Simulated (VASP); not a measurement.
Here is a VASP 6.6.1 calculation.

The input INCAR:

```
SYSTEM = WSe2
PREC     = Accurate       ! precision mode
ENCUT    = 400            ! plane-wave cutoff, eV
EDIFF    = 1E-6           ! SCF threshold, eV
ISMEAR   = 0              ! smearing method
SIGMA    = 0.04           ! smearing width, eV
LREAL    = .FALSE.        ! projectors in reciprocal space
LASPH    = .TRUE.         ! aspherical terms in the spheres
NELM     = 120            ! most SCF steps
ALGO     = Normal         ! electronic algorithm
ISIF     = 2              ! what is computed and relaxed
LWAVE    = .FALSE.        ! write WAVECAR
LCHARG   = .FALSE.        ! write CHGCAR
LDIPOL   = .TRUE.       
IDIPOL   = 3            
DIPOL    = 0.5 0.5 0.380
GGA      = CA             ! functional
NBANDS   = 20             ! bands
GGA_COMPAT= .FALSE.      
NELMDL   = -8
```

Contents of KPOINTS:

```
regular mesh
0
G
  12 12 1
  0 0 0
```

File POSCAR:

```
WSe2
1.0
    3.2831599794      0.0000000000      0.0000000000
   -1.6415799897      2.8432999469      0.0000000000
    0.0000000000      0.0000000000     24.2200000000
Se W
2 1
Direct
    0.6666666667      0.3333333333      0.3117841684
    0.6666666667      0.3333333333      0.4483114497
    0.3333333333      0.6666666667      0.3799771032
```

Potentials or basis: VASP PAW LDA potentials, release 64 (Se, W_sv).

The run is started by

```sh
$ cat potpaw_LDA.64/Se/POTCAR potpaw_LDA.64/W_sv/POTCAR > POTCAR
$ mpirun -np 1 vasp_std > vasp.out
```

Task: Estimate the band gap on the k mesh.

Result: 1.60 eV.

Task: Estimate the largest force.

Result: 0.087 eV/Å.

Forces in eV/Å, atoms in the order of the input:
```
Se   0.000  0.000 -0.087
Se   0.000  0.000  0.036
W    0.000  0.000  0.052
```

Caveat: spin-orbit coupling is left out, which moves the levels of the heavy elements.

Time and hardware: the LDA single point behind this (3 atoms in its input) took 85 s (wall time) on one MPI rank of Intel Xeon 8481C. The host was shared with other jobs.
